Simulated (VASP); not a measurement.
# Li36Nb36CuO108 (a cell with a defect) in VASP: notebook

Li36Nb36CuO108 (a cell with a defect) is run at these levels: PBE; tasks: single point.

All numbers are computed with VASP 6.6.1; they aren't measurements. Logs are shortened: lines on timing, memory, paths and dates and some standing lists are left out, and cuts for length are marked.

**1. The cell of the first run**

The cell holds a defect, 181 atoms: a = 15.570 Å, b = 15.570 Å, c = 11.101 Å, α = 62.13°, β = 62.13°, γ = 60.00°.

**2. Single point, PBE, collinear spin**

Contents of INCAR:

```
SYSTEM = Li36Nb36CuO108
ALGO = Normal
EDIFF = 1E-7
ENCUT = 520
GGA = PE
ISIF = 2
ISMEAR = -1
ISPIN = 2
LASPH = .True.
LCHARG = .False.
LMAXMIX = 4
LORBIT = 11
LREAL = Auto
LWAVE = .False.
MAGMOM = 0 0 0 0 0 0 0 0 0 0 0 0 0 0 0 0 0 0 0 0 0 0 0 0 0 0 0 0 0 0 0 0 0 0 0 0 0 0 0 0 0 0.04 0 0.03 0.08 0 0.09 0 0 0 0 0 0 0 0 0 0 0 0 0 0.04 0 0.03 0 0 0 0 0 0 0.08 0 0.1 0 0 0 0 0 0 0 0 0 0 0 0 0 0 0 -0.01 0 0 0 0 0 0 0 0 0 0 0 0 0 0 0 0 0 0 0 0 0 0 0 0 0 0 0 0 0 0 0 0 0 0 0 0 0 0 0 0 0 0 0 0 0 0 0 0 0 0 0 0 0 0 0 0 0 0 0 0 0 0 0 0 0 0 0 0 0 0 0 0 0 0 0 0 0 0 0 0 0 -0.01 0 0 -0.01 0 -0.01 -0.01 0 0 -0.01 0 0
NBANDS = 718
NCORE = 2
NELM = 150
NUPDOWN = 1.0
PREC = Accurate
SIGMA = 0.01
```

Contents of KPOINTS:

```
k-points
0
Gamma
  1 1 1
  0 0 0
```

Contents of POSCAR:

```
Li36Nb36CuO108
1.0
   -7.7848504100     13.4837564300      0.0000000000
  -15.5697008100      0.0000000000      0.0000000000
   -5.1899002700      2.9963903200      9.3444465000
Li Nb O Cu
36 36 108 1
Direct
    0.0946491851      0.0941551192      0.0763173078
    0.2620913286      0.2614897416      0.3308021508
    0.0940942895      0.0946925600      0.5772377208
    0.2625022123      0.2612338320      0.8287502101
    0.0913787798      0.4285769806      0.0780989008
    0.2608014566      0.5944375828      0.3265604870
[... 173 lines left out ...]
    0.8707905238      0.9540084458      0.6543258608
    0.5482898654      0.2176201390     -0.0056097491
```

Potentials or basis: VASP PAW PBE potentials, release 64 (Li_sv, Nb_sv, O, Cu).

Run with:

```console
cat potpaw_PBE.64/Li_sv/POTCAR potpaw_PBE.64/Nb_sv/POTCAR potpaw_PBE.64/O/POTCAR potpaw_PBE.64/Cu/POTCAR > POTCAR
mpirun -np 8 vasp_gam > vasp.out
```

OUTCAR:

```text
SYSTEM = Li36Nb36CuO108
   EDIFF = 1E-7
   ENCUT = 520
   GGA = PE
   ISIF = 2
   ISMEAR = -1
   ISPIN = 2
   LASPH = .True.
   LORBIT = 11
   LREAL = Auto
   NELM = 150
   NUPDOWN = 1.0
   PREC = Accurate

 ion  position               nearest neighbor table
   1  0.095  0.094  0.076- 102 2.08 149 2.08  76 2.09  80 2.25  79 2.25  81 2.27
   2  0.262  0.261  0.331- 109 2.08  87 2.08  74 2.11 112 2.20  89 2.24
   3  0.094  0.095  0.577-  82 2.07 108 2.08 155 2.08  73 2.25  74 2.25  75 2.27
   4  0.263  0.261  0.829-  93 2.08 115 2.09  80 2.11 118 2.22  95 2.24
   5  0.091  0.429  0.078- 161 2.05  88 2.06  78 2.10  91 2.25  93 2.27
   6  0.261  0.594  0.327-  99 2.07 121 2.08  86 2.08 124 2.25 101 2.26  90 2.27
   7  0.093  0.428  0.577-  94 2.07 167 2.08  84 2.08  85 2.25  87 2.26
   8  0.262  0.594  0.827- 127 2.07  92 2.08 105 2.08 130 2.24 107 2.26  96 2.28
   9  0.093  0.762  0.077- 100 2.07  90 2.09 173 2.12 103 2.26 104 2.27 105 2.27
  10  0.261  0.927  0.327-  98 2.08 133 2.08  75 2.09 136 2.25  77 2.26 102 2.27
  11  0.093  0.762  0.576- 106 2.08  96 2.09 179 2.12  97 2.25  99 2.26  98 2.27
  12  0.261  0.928  0.828- 139 2.08  81 2.08 104 2.08  83 2.25 142 2.26 108 2.27
  13  0.426  0.093  0.083- 138 2.06  77 2.06 112 2.13 115 2.27 116 2.27
  14  0.593  0.259  0.330- 145 2.05 110 2.08 123 2.09 114 2.18
  15  0.425  0.094  0.590- 118 2.06 144 2.06  83 2.09 109 2.27
  16  0.614  0.278  0.767- 131 1.88 154 1.91 120 2.00 181 2.15 151 2.17  65 2.61
  17  0.423  0.427  0.084- 124 2.05  89 2.06 114 2.12 129 2.27
[... 150 lines left out ...]
 168  0.870  0.619  0.653-  68 1.87  35 2.05  45 2.18
 169  0.704  0.907  0.404-  61 1.90  22 2.07  70 2.11
 170  0.911  0.783  0.397-  45 1.93  70 2.04  34 2.12
 171  0.786  0.703  0.404-  69 1.87  30 2.06  70 2.17
 172  0.739  0.870  0.154-  70 1.97  63 2.02  33 2.07
 173  0.950  0.743  0.147-  70 1.93  47 2.05   9 2.12
 174  0.870  0.954  0.155-  70 1.88  25 2.06  39 2.15  34 2.26
 175  0.704  0.907  0.904-  63 1.89  24 2.07  72 2.11
 176  0.910  0.783  0.897-  47 1.92  72 2.05  36 2.11
 177  0.786  0.703  0.904-  71 1.88  32 2.06  72 2.17
 178  0.739  0.870  0.654-  72 1.95  61 2.05  35 2.06  24 2.27
 179  0.950  0.743  0.647-  72 1.92  45 2.07  11 2.12
 180  0.871  0.954  0.654-  72 1.89  27 2.08  37 2.14  36 2.26
 181  0.548  0.218  0.994- 116 2.01 129 2.09  16 2.15 112 2.20 151 2.20 113 2.29  50 2.60

  LATTYP: Found a base centered monoclinic cell.
 ALAT       =    23.9527366925
 B/A-ratio  =     0.6500176162
 C/A-ratio  =     0.4634541598
 COS(beta)  =    -0.3191201952

  Lattice vectors:

 A1 = (  -2.5949501400,  10.4873661100,  -9.3444465000)
 A2 = ( -10.3798005400,  -2.9963903200,  -9.3444465000)
 A3 = (  -5.1899002700,   2.9963903200,   9.3444465000)

Analysis of symmetry for initial positions (statically):
=====================================================================
[... 271 lines left out ...]
  free energy    TOTEN  =     -1440.91651186 eV

  energy without entropy =    -1440.91651185  energy(sigma->0) =    -1440.91651185

 E-fermi :   5.6320     XC(G=0): -10.7113

 val. band max:        6.5568051912   @ k =   0.0000   0.0000   0.0000
 cond. band min:       6.7859969389   @ k =   0.0000   0.0000   0.0000
 fundamental gap:      0.2291917477
 Fermi energy:         6.7390512356

 spin component 1

 k-point     1 :       0.0000    0.0000    0.0000
  band No.  band energies     occupation
      1     -50.8941      1.00000
      2     -50.8881      1.00000
      3     -50.8817      1.00000
      4     -50.8719      1.00000
      5     -50.8687      1.00000
      6     -50.8624      1.00000
[... 621 lines left out ...]
    628       7.0833      0.00000
    629       7.0870      0.00000
 Fermi energy:         5.6319886148

 spin component 2

 k-point     1 :       0.0000    0.0000    0.0000
  band No.  band energies     occupation
      1     -50.8941      1.00000
      2     -50.8874      1.00000
      3     -50.8815      1.00000
      4     -50.8717      1.00000
      5     -50.8685      1.00000
      6     -50.8608      1.00000
[... 621 lines left out ...]
    628       7.1151      0.00000
    629       7.1258      0.00000
 [bands above 629 left out]

------------------------ aborting loop because EDIFF is reached ----------------------------------------

  FORCE on cell =-STRESS in cart. coord.  units (eV):
  Direction    XX          YY          ZZ          XY          YZ          ZX
  --------------------------------------------------------------------------------------
  -------------------------------------------------------------------------------------
  Total        0.7254288     -1.2005839      7.3212122     -1.4475018      0.3018092      1.5176438
  in kB        0.5924622     -0.9805243      5.9792792     -1.1821836      0.2464894      1.2394690
  external PRESSURE =       1.8637390 kB  Pullay stress =       0.0000000 kB

 VOLUME and BASIS-vectors are now :
 -----------------------------------------------------------------------------
  energy-cutoff  :      520.00
  volume of cell :     1961.75
      direct lattice vectors                 reciprocal lattice vectors
    -7.784850410 13.483756430  0.000000000     0.000000000  0.074163309 -0.023781208
   -15.569700810  0.000000000  0.000000000    -0.064227310 -0.037081655 -0.023781208
    -5.189900270  2.996390320  9.344446500     0.000000000  0.000000000  0.107015434

 POSITION                                       TOTAL-FORCE (eV/Angst)
 -----------------------------------------------------------------------------------
     -2.59888      1.50490      0.71314        -0.000425      0.001529     -0.004208
     -7.82849      4.52519      3.09116         0.000764      0.003475     -0.003467
     -5.20265      2.99837      5.39397        -0.001016     -0.000052     -0.004798
    -10.41200      6.02278      7.74421         0.001517     -0.000018     -0.002079
     -7.78951      1.46614      0.72979        -0.000852      0.002817     -0.004688
    -12.98033      4.49509      3.05153        -0.002613      0.002455     -0.002321
[... 173 lines left out ...]
    -25.02849     13.70214      6.11431         0.004976      0.011498     -0.009236
    -12.81742     10.37259      9.29203         0.000091      0.017561      0.004487
 -----------------------------------------------------------------------------------
    total drift:                                0.053598     -0.056135      0.059048

  FREE ENERGIE OF THE ION-ELECTRON SYSTEM (eV)
  ---------------------------------------------------
  free  energy   TOTEN  =     -1440.9165118558 eV

  energy  without entropy=    -1440.9165118511  energy(sigma->0) =    -1440.91651185

 total charge

# of ion       s       p       d       tot
------------------------------------------
    1        2.013   0.044   0.000   2.057
    2        2.012   0.044   0.000   2.056
    3        2.013   0.044   0.000   2.057
    4        2.012   0.044   0.000   2.056
    5        2.013   0.045   0.000   2.058
    6        2.013   0.045   0.000   2.057
[... 173 lines left out ...]
  180        1.570   3.497   0.000   5.067
  181        0.303   0.316   9.360   9.979
--------------------------------------------------
tot        321.881 600.181  84.6091006.671

 magnetization (x)

# of ion       s       p       d       tot
------------------------------------------
    1       -0.000  -0.000   0.000  -0.000
    2       -0.000   0.000   0.000  -0.000
    3       -0.000  -0.000   0.000  -0.000
    4       -0.000   0.000   0.000  -0.000
    5       -0.000  -0.000   0.000  -0.000
    6       -0.000  -0.000   0.000  -0.000
[... 173 lines left out ...]
  180       -0.000  -0.003   0.000  -0.003
  181        0.000  -0.000   0.003   0.003
--------------------------------------------------
tot          0.003  -0.072   0.872   0.803
```

OSZICAR:

```text
N       E                     dE             d eps       ncg     rms          rms(c)
DAV:   1     0.220630490932E+05    0.22063E+05   -0.72090E+05  2880   0.195E+03
DAV:   2     0.191657042077E+04   -0.20146E+05   -0.19545E+05  3168   0.714E+02
[... 15 lines left out ...]
DAV:  18    -0.144091650372E+04    0.53116E-04   -0.23230E-04  4384   0.587E-02    0.131E-02
DAV:  19    -0.144091651273E+04   -0.90045E-05   -0.83384E-05  4656   0.970E-03    0.937E-03
DAV:  20    -0.144091651308E+04   -0.35889E-06   -0.12528E-05  4496   0.459E-03    0.576E-03
DAV:  21    -0.144091651212E+04    0.96466E-06   -0.20706E-06  3752   0.471E-03    0.204E-03
DAV:  22    -0.144091651187E+04    0.24718E-06   -0.66552E-07  2624   0.142E-03    0.845E-04
DAV:  23    -0.144091651186E+04    0.16968E-07   -0.22862E-07  2512   0.104E-03
   1 F= -.14409165E+04 E0= -.14409165E+04  d E =-.473109E-08  mag=     1.0000
```

stdout:

```text
POSCAR found type information on POSCAR LiNbO Cu
 POSCAR found :  4 types and     181 ions
 scaLAPACK will be used
 LDA part: xc-table for (Slater+PW92), standard interpolation
 -----------------------------------------------------------------------------
|                                                                             |
|           W    W    AA    RRRRR   N    N  II  N    N   GGGG   !!!           |
|           W    W   A  A   R    R  NN   N  II  NN   N  G    G  !!!           |
|           W    W  A    A  R    R  N N  N  II  N N  N  G       !!!           |
|           W WW W  AAAAAA  RRRRR   N  N N  II  N  N N  G  GGG   !            |
|           WW  WW  A    A  R   R   N   NN  II  N   NN  G    G                |
|           W    W  A    A  R    R  N    N  II  N    N   GGGG   !!!           |
|                                                                             |
|     The number of bands has been changed from the values supplied in        |
|     The orbitals not found in the WAVECAR file will be initialized with     |
|     random numbers, which is usually adequate. For correlated               |
|     calculations, however, you should redo the groundstate calculation.     |
|     I found NBANDS = 718. Now, NBANDS = 720.                                |
|                                                                             |
 -----------------------------------------------------------------------------

 POSCAR, INCAR and KPOINTS ok, starting setup
 FFT: planning ... GRIDC
 FFT: planning ... GRID_SOFT
 FFT: planning ... GRID
 WAVECAR not read
 entering main loop
```

Run time: 35 min. Hardware: 8 MPI ranks of Intel Xeon Platinum 8488C (Sapphire Rapids), shared host; peak memory 0.68 GiB.

What came out:

```
Free energy                                           : -1440.9165 eV
Largest force                                         : 0.042 eV/Å
Net moment                                            : 1.00 μB per cell
Site moments                                          : Li -0.00, +0.00 (each value once); Nb +0.00, +0.06, +0.07, +0.14, +0.01, +0.08, -0.00, +0.15 (each value once); O +0.00, -0.00, -0.01 (each value once); Cu +0.00 μB
Valence electrons inside the program's atomic spheres : Li 2.06, 2.11 (each value once); Nb 10.44, 10.43, 10.42, 10.41, 10.45, 10.49 (each value once); O 5.07, 5.06, 5.04, 5.05, 5.08 (each value once); Cu 9.98
```

Caveat: the k points lie up to 0.67 Å⁻¹ apart; the cutoff is under 1.25 times the usual one of these potentials, so pressure, stress and relaxed cells hold a basis-set (Pulay) error; the total moment is fixed, so each spin has its own Fermi level and the state may be an excited one.

**3. Single point, PBE, collinear spin**

Contents of INCAR:

```
SYSTEM = Li36Nb36CuO108
PREC     = Accurate       ! precision mode
ENCUT    = 520            ! plane-wave cutoff, eV
EDIFF    = 1E-7           ! SCF threshold, eV
ISMEAR   = -1             ! smearing method
SIGMA    = 0.01           ! smearing width, eV
LREAL    = Auto         
LASPH    = .True.         ! aspherical terms in the spheres
NELM     = 150            ! most SCF steps
ALGO     = Normal         ! electronic algorithm
ISIF     = 2              ! what is computed and relaxed
LWAVE    = .False.        ! write WAVECAR
LCHARG   = .False.        ! write CHGCAR
ISPIN    = 2              ! spin polarisation
MAGMOM   = 0 0 0 0 0 0 0 0 0 0 0 0 0 0 0 0 0 0 0 0 0 0 0 0 0 0 0 0 0 0 0 0 0 0 0 0 0 0 0 0 0 0.04 0 0.03 0.08 0 0.09 0 0 0 0 0 0 0 0 0 0 0 0 0 0.04 0 0.03 0 0 0 0 0 0 0.08 0 0.1 0 0 0 0 0 0 0 0 0 0 0 0 0 0 0 -0.01 0 0 0 0 0 0 0 0 0 0 0 0 0 0 0 0 0 0 0 0 0 0 0 0 0 0 0 0 0 0 0 0 0 0 0 0 0 0 0 0 0 0 0 0 0 0 0 0 0 0 0 0 0 0 0 0 0 0 0 0 0 0 0 0 0 0 0 0 0 0 0 0 0 0 0 0 0 0 0 0 0 -0.01 0 0 -0.01 0 -0.01 -0.01 0 0 -0.01 0 0 ! initial moments
LORBIT   = 11             ! projections on sites
NUPDOWN  = 1.0            ! fixed moment
LMAXMIX  = 4              ! l up to which the mixer works
GGA      = PE             ! functional
NBANDS   = 718            ! bands
NCORE    = 2
```

Contents of KPOINTS:

```
regular mesh
0
Gamma
  1 1 1
  0 0 0
```

Contents of POSCAR:

```
Li36Nb36CuO108
1.0
   -7.7848504100     13.4837564300      0.0000000000
  -15.5697008100      0.0000000000      0.0000000000
   -5.1899002700      2.9963903200      9.3444465000
Li Nb O Cu
36 36 108 1
Direct
    0.0945771606      0.0942617366      0.0753054769
    0.2645020045      0.2611296109      0.3297829358
    0.0924825184      0.0951453148      0.5785882556
    0.2614992564      0.2620944659      0.8262033498
    0.0889735057      0.4301976335      0.0766088179
    0.2618907572      0.5942937629      0.3262778593
[... 173 lines left out ...]
    0.8710145928      0.9540046228      0.6539736730
    0.5177346523      0.2605278911      0.0188300077
```

Potentials or basis: VASP PAW PBE potentials, release 64 (Li_sv, Nb_sv, O, Cu).

Run with:

```console
cat potpaw_PBE.64/Li_sv/POTCAR potpaw_PBE.64/Nb_sv/POTCAR potpaw_PBE.64/O/POTCAR potpaw_PBE.64/Cu/POTCAR > POTCAR
mpirun -np 8 vasp_gam > vasp.out
```

It took 37 min on 8 MPI ranks of Intel Xeon Platinum 8259CL at 2.50GHz (Skylake/Cascade Lake), shared host; peak memory 0.69 GiB.

It converged, with:

```yaml
Free_energy: -1440.7590 eV
Largest_force: 0.247 eV/Å
Net_moment: 1.00 μB per cell
Site_moments: Li -0.00, +0.00 (each value once); Nb +0.00, +0.06, +0.13, +0.15, +0.01, +0.07, +0.14, +0.16 (each value once); O -0.00, +0.00, -0.01 (each value once); Cu +0.00 μB
Valence_electrons_inside_the_program's_atomic_spheres: Li 2.06, 2.09, 2.05 (each value once); Nb 10.44, 10.43, 10.41, 10.42, 10.40, 10.45, 10.47 (each value once); O 5.07, 5.06, 5.08, 5.03, 5.05, 5.04 (each value once); Cu 10.06
```

Caveat: the k points lie up to 0.67 Å⁻¹ apart; the cutoff is under 1.25 times the usual one of these potentials, so pressure, stress and relaxed cells hold a basis-set (Pulay) error; the total moment is fixed, so each spin has its own Fermi level and the state may be an excited one.
